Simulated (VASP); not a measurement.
# PtAu2Se4 (P6/mmm) in VASP: single point with PBE

Aim: the single point of PtAu2Se4 with PBE.

All numbers are computed with VASP 6.6.1; they aren't measurements. Logs are shortened: lines on timing, memory, paths and dates and some standing lists are left out, and cuts for length are marked.

## Step 1: The cell of the first run

Symmetry: P6/mmm, No. 191, hexagonal system. Conventional cell: a = 5.691 Å, b = 5.691 Å, c = 10.000 Å, α = 90.00°, β = 90.00°, γ = 120.00°. Within 3.3 Å of Pt (site symmetry 6/mmm) lie 2 Au at 2.50 Å. Within 3.8 Å of Se (site symmetry mmm) lie 6 Se at 2.85 Å and 4 Au at 3.78 Å. Within 3.3 Å of Se (site symmetry 6/mmm) lie 2 Au at 2.49 Å and 6 Se at 2.85 Å. Au (site symmetry 6mm) has 1 Se at 2.49 Å and 1 Pt at 2.50 Å within 3.3 Å.

The cell was generated, and may not be a known phase.

## Step 2: Single point, PBE

INCAR

```
ALGO = Normal
EDIFF = 1E-6
ENCUT = 500
GGA = PE
GGA_COMPAT = F
ISIF = 2
ISMEAR = 0
LASPH = T
LCHARG = T
LELF = T
LREAL = F
LVHAR = T
LWAVE = F
NBANDS = 37
NELM = 120
PREC = Accurate
SIGMA = 0.15
```

KPOINTS

```
k-points
0
Gamma
  3 3 2
```

POSCAR

```
PtAu2Se4
1.0
    5.6913601448      0.0000000029      0.0000000000
   -2.8456800749      4.9288624660      0.0000000000
    0.0000000000      0.0000000000      9.9997538513
Pt Se Au
1 4 2
Direct
    0.0000000000      0.0000000000      0.5000000000
    0.5000000000      0.0000000000      0.0000000000
    0.0000000000      0.5000000000      0.0000000000
    0.5000000000      0.5000000000      0.0000000000
    0.0000000000      0.0000000000      0.0000000000
    0.0000000000      0.0000000000      0.2495009380
    0.0000000000      0.0000000000      0.7504990620
```

Potentials or basis: VASP PAW PBE potentials, release 64 (Pt, Se, Au).

On the command line:

```console
cat potpaw_PBE.64/Pt/POTCAR potpaw_PBE.64/Se/POTCAR potpaw_PBE.64/Au/POTCAR > POTCAR
mpirun -np 1 vasp_std > vasp.out
```

OUTCAR:

```text
EDIFF = 1E-6
   ENCUT = 500
   GGA = PE
   ISIF = 2
   ISMEAR = 0
   LASPH = T
   LREAL = F
   NELM = 120
   PREC = Accurate

 ion  position               nearest neighbor table
   1  0.000  0.000  0.500-   6 2.50   7 2.50
   2  0.500  0.000  0.000-
   3  0.000  0.500  0.000-
   4  0.500  0.500  0.000-
   5  0.000  0.000  0.000-   6 2.49   7 2.49
   6  0.000  0.000  0.250-   5 2.49   1 2.50
   7  0.000  0.000  0.750-   5 2.49   1 2.50

  LATTYP: Found a hexagonal cell.
 ALAT       =     5.6913601448
 C/A-ratio  =     1.7570059875

  Lattice vectors:

 A1 = (   5.6913601448,   0.0000000029,   0.0000000000)
 A2 = (  -2.8456800749,   4.9288624660,   0.0000000000)
 A3 = (   0.0000000000,   0.0000000000,   9.9997538513)

Analysis of symmetry for initial positions (statically):
=====================================================================
 Subroutine PRICEL returns:
 Original cell was already a primitive cell.

 Routine SETGRP: Setting up the symmetry group for a
 hexagonal supercell.

 Subroutine GETGRP returns: Found 24 space group operations
 (whereof 24 operations were pure point group operations)
 out of a pool of 24 trial point group operations.

The static configuration has the point symmetry D_6h.

Analysis of symmetry for dynamics (positions and initial velocities):
=====================================================================
 Subroutine PRICEL returns:
 Original cell was already a primitive cell.

 Routine SETGRP: Setting up the symmetry group for a
 hexagonal supercell.

 Subroutine GETGRP returns: Found 24 space group operations
 (whereof 24 operations were pure point group operations)
 out of a pool of 24 trial point group operations.

The dynamic configuration has the point symmetry D_6h.

 Subroutine INISYM returns: Found 24 space group operations
 (whereof 24 operations are pure point group operations),
 and found     1 'primitive' translations

----------------------------------------------------------------------------------------

                                     Primitive cell

  volume of cell :     280.5124

  direct lattice vectors                    reciprocal lattice vectors
     5.691360145  0.000000003  0.000000000     0.175704924  0.101443285  0.000000000
    -2.845680075  4.928862466  0.000000000    -0.000000000  0.202886570  0.000000000
     0.000000000  0.000000000  9.999753851     0.000000000  0.000000000  0.100002462

  length of vectors
     5.691360145  5.691360145  9.999753851     0.202886570  0.202886570  0.100002462

  position of ions in fractional coordinates (direct lattice)
     0.000000000  0.000000000  0.500000000
     0.500000000  0.000000000  0.000000000
     0.000000000  0.500000000  0.000000000
     0.500000000  0.500000000  0.000000000
     0.000000000  0.000000000  0.000000000
     0.000000000  0.000000000  0.249500938
     0.000000000  0.000000000  0.750499062

  ion indices of the primitive-cell ions
   primitive index   ion index
                 1           1
                 2           2
                 3           3
                 4           4
                 5           5
                 6           6
                 7           7

----------------------------------------------------------------------------------------

 KPOINTS: k-points

Automatic generation of k-mesh.
 Grid dimensions read from file:
 generate k-points for:    3    3    2

 Generating k-lattice:

  Cartesian coordinates                     Fractional coordinates (reciprocal lattice)
     0.058568308  0.033814428  0.000000000     0.333333333 -0.000000000  0.000000000
    -0.000000000  0.067628857  0.000000000     0.000000000  0.333333333  0.000000000
     0.000000000  0.000000000  0.050001231     0.000000000  0.000000000  0.500000000

  Length of vectors
     0.067628857  0.067628857  0.050001231

  Shift w.r.t. Gamma in fractional coordinates (k-lattice)
     0.000000000  0.000000000  0.000000000

 Subroutine IBZKPT returns following result:
 ===========================================

 Found      6 irreducible k-points:

 Following reciprocal coordinates:
            Coordinates               Weight
  0.000000  0.000000  0.000000      1.000000
  0.333333  0.000000  0.000000      6.000000
  0.333333  0.333333  0.000000      2.000000
  0.000000  0.000000  0.500000      1.000000
  0.333333  0.000000  0.500000      6.000000
  0.333333  0.333333  0.500000      2.000000
   k-points           NKPTS =      6   k-points in BZ     NKDIM =      6   number of bands    NBANDS=     37
   number of dos      NEDOS =    301   number of ions     NIONS =      7
   total plane-waves  NPLWV = 141120
   dimension x,y,z NGX =    42 NGY =   42 NGZ =   80
   dimension x,y,z NGXF=    84 NGYF=   84 NGZF=  160
   ions per type =               1   4   2
   NGX,Y,Z   is equivalent  to a cutoff of  12.27, 12.27, 13.30 a.u.
   NGXF,Y,Z  is equivalent  to a cutoff of  24.54, 24.54, 26.60 a.u.
 SYSTEM =  unknown system
   PREC   = accura    normal or accurate (medium, high low for compatibility)
   ISTART =      0    job   : 0-new  1-cont  2-samecut
   ICHARG =      2    charge: 1-file 2-atom 10-const
   ISPIN  =      1    spin polarized calculation?
   LNONCOLLINEAR =      F non collinear calculations
   LSORBIT =      F    spin-orbit coupling
   LASPH  =      T    aspherical Exc in radial PAW
   ENCUT  =  500.0 eV  36.75 Ry    6.06 a.u.  10.38 10.38 18.23*2*pi/ulx,y,z
   NELM   =    120;   NELMIN=  2; NELMDL= -5     # of ELM steps
   EDIFF  = 0.1E-05   stopping-criterion for ELM
   LREAL  =      F    real-space projection
   EDIFFG = 0.1E-04   stopping-criterion for IOM
   NSW    =      0    number of steps for IOM
   IBRION =     -1    ionic relax: 0-MD 1-quasi-New 2-CG
   NFREE  =      0    steps in history (QN), initial steepest desc. (CG)
   ISIF   =      2    stress and relaxation
   ISYM   =      2    0-nonsym 1-usesym 2-fastsym
   POTIM  = 0.5000    time-step for ionic-motion
   TEBEG  =    0.0;   TEEND  =   0.0 temperature during run
   PSTRESS=    0.0 pullay stress
   NELECT =      56.0000    total number of electrons
   NUPDOWN=      -1.0000    fix difference up-down
   EMIN   =  10.00;   EMAX   =-10.00  energy-range for DOS
   EFERMI =   0.00;   METHOD = LEGACY
   ISMEAR =     0;   SIGMA  =   0.15  broadening in eV -4-tet -1-fermi 0-gaus
   EFERMI_NEDOS =   21; number of points for ismear=-14 and -15
   IALGO  =     38    algorithm
   IMIX   =      4    mixing-type and parameters
     AMIX     =   0.40;   BMIX     =  1.00
     AMIX_MAG =   1.60;   BMIX_MAG =  1.00
  volume/ion in A,a.u.               =      40.07       270.43
  Fermi-wavevector in a.u.,A,eV,Ry     =   0.956798  1.808086 12.455616  0.915462
  Thomas-Fermi vector in A             =   2.085758
   LORBIT       =      0    0 simple, 1 ext, 2 COOP (PROOUT), +10 PAW based schemes
   GGA     = PE    functional components
   LHFCALC =     F    Hartree Fock is set to
   AEXX    =    0.0000 exact exchange contribution
   IVDW    =     0    specifies the selected vdW correction
   LEPSILON=     F    determine dielectric tensor
   LRPA    =     F    only Hartree local field effects (RPA)
 non-spin polarized calculation
 Gauss-broadening in eV      SIGMA  =   0.15
  energy-cutoff  :      500.00
  volume of cell :      280.51
 maximum number of plane-waves:      7140
 NGX is ok and might be reduce to    42

 number of electron      55.9999993 magnetization

 Free energy of the ion-electron system (eV)
  ---------------------------------------------------
  ext. energy  EPLUGINS =         0.00000000
  ---------------------------------------------------
  free energy    TOTEN  =       -18.87858993 eV

  energy without entropy =      -18.69119081  energy(sigma->0) =      -18.78489037

 E-fermi :  -0.3273     XC(G=0):  -7.0747

 val. band max:       -0.3355002934   @ k =   0.0000   0.0000   0.5000
 cond. band min:      -0.3242274817   @ k =   0.3333   0.0000   0.5000
 fundamental gap:      0.0112728117
 Fermi energy:        -0.3273414973

 k-point     1 :       0.0000    0.0000    0.0000
  band No.  band energies     occupation
      1     -15.5689      2.00000
      2     -12.4785      2.00000
      3     -11.5873      2.00000
      4     -11.5873      2.00000
      5      -6.5548      2.00000
      6      -6.5548      2.00000
[... 29 lines left out ...]
     36       4.8077      0.00000
     37       5.2976      0.00000

 k-point     2 :       0.3333    0.0000    0.0000
  band No.  band energies     occupation
      1     -15.0332      2.00000
      2     -13.3599      2.00000
      3     -12.1727      2.00000
      4     -11.7590      2.00000
      5      -5.9350      2.00000
      6      -5.4875      2.00000
[... 29 lines left out ...]
     36       4.8572      0.00000
     37       5.3814      0.00000

 k-point     3 :       0.3333    0.3333    0.0000
  band No.  band energies     occupation
      1     -14.4343      2.00000
      2     -13.5202      2.00000
      3     -13.5202      2.00000
      4     -11.1724      2.00000
      5      -5.8714      2.00000
      6      -4.8819      2.00000
[... 29 lines left out ...]
     36       3.6040      0.00000
     37       5.5798      0.00000

 k-point     4 :       0.0000    0.0000    0.5000
  band No.  band energies     occupation
      1     -15.5681      2.00000
      2     -12.4747      2.00000
      3     -11.5873      2.00000
      4     -11.5873      2.00000
      5      -6.5576      2.00000
      6      -6.5576      2.00000
[... 29 lines left out ...]
     36       5.5117      0.00000
     37       6.1922      0.00000

 k-point     5 :       0.3333    0.0000    0.5000
  band No.  band energies     occupation
      1     -15.0320      2.00000
      2     -13.3586      2.00000
      3     -12.1712      2.00000
      4     -11.7590      2.00000
      5      -6.4159      2.00000
      6      -5.4967      2.00000
[... 29 lines left out ...]
     36       4.6922      0.00000
     37       5.9133      0.00000

 k-point     6 :       0.3333    0.3333    0.5000
  band No.  band energies     occupation
      1     -14.4318      2.00000
      2     -13.5202      2.00000
      3     -13.5202      2.00000
      4     -11.1708      2.00000
      5      -6.3792      2.00000
      6      -4.6590      2.00000
[... 29 lines left out ...]
     36       4.8303      0.00000
     37       4.8303      0.00000

------------------------ aborting loop because EDIFF is reached ----------------------------------------

  FORCE on cell =-STRESS in cart. coord.  units (eV):
  Direction    XX          YY          ZZ          XY          YZ          ZX
  --------------------------------------------------------------------------------------
  -------------------------------------------------------------------------------------
  Total       -0.1189371     -0.1189371     -0.3951227     -0.0000000     -0.0000000      0.0000000
  in kB       -0.6793222     -0.6793222     -2.2567866     -0.0000000     -0.0000000      0.0000000
  external PRESSURE =      -1.2051437 kB  Pullay stress =       0.0000000 kB

 VOLUME and BASIS-vectors are now :
 -----------------------------------------------------------------------------
  energy-cutoff  :      500.00
  volume of cell :      280.51
      direct lattice vectors                 reciprocal lattice vectors
     5.691360145  0.000000003  0.000000000     0.175704924  0.101443285  0.000000000
    -2.845680075  4.928862466  0.000000000    -0.000000000  0.202886570  0.000000000
     0.000000000  0.000000000  9.999753851     0.000000000  0.000000000  0.100002462

 POSITION                                       TOTAL-FORCE (eV/Angst)
 -----------------------------------------------------------------------------------
      0.00000      0.00000      4.99988         0.000000      0.000000      0.000000
      2.84568      0.00000      0.00000         0.000000      0.000000      0.000000
     -1.42284      2.46443      0.00000         0.000000      0.000000      0.000000
      1.42284      2.46443      0.00000         0.000000      0.000000      0.000000
      0.00000      0.00000      0.00000         0.000000      0.000000      0.000000
      0.00000      0.00000      2.49495         0.000000      0.000000     -0.054572
      0.00000      0.00000      7.50481        -0.000000     -0.000000      0.054572
 -----------------------------------------------------------------------------------
    total drift:                                0.000000     -0.000000     -0.000000

  FREE ENERGIE OF THE ION-ELECTRON SYSTEM (eV)
  ---------------------------------------------------
  free  energy   TOTEN  =       -18.8785899339 eV

  energy  without entropy=      -18.6911908148  energy(sigma->0) =      -18.78489037
```

It took 3.3 min on 1 thread of Intel Xeon 8481C, shared host; peak memory 0.39 GiB.

Results:

```yaml
Free_energy: -18.8786 eV
Pressure: -0.1 GPa
Largest_force: 0.055 eV/Å
Band_gap_on_the_k_mesh: zero (bands 28 and 29 overlap by 1.18 eV)
```

Forces in eV/Å, atoms in the order of the input:
```
Pt   0.000  0.000  0.000
Se   0.000  0.000  0.000
Se   0.000  0.000  0.000
Se   0.000  0.000  0.000
Se   0.000  0.000  0.000
Au   0.000  0.000 -0.055
Au   0.000  0.000  0.055
```

Stress tensor (GPa, compression positive):
```
-0.07  0.00  0.00
 0.00 -0.07  0.00
 0.00  0.00 -0.23
```

Levels at points of the mesh, in eV from the Fermi level:
| k point | band 26 | band 27 | band 28 | band 29 | band 30 | band 31 |
| --- | --- | --- | --- | --- | --- | --- |
| (0.00, 0.00, 0.00) | -0.02 | -0.02 | 1.09 | 1.69 | 1.69 | 1.86 |
| (0.00, 0.00, 0.50) | -0.01 | -0.01 | 0.06 | 1.74 | 1.74 | 1.86 |

Caveat: the k points lie up to 0.42 Å⁻¹ apart, too coarse for converged energies and pressures of a metal; spin-orbit coupling is left out, which moves the levels of the heavy elements.
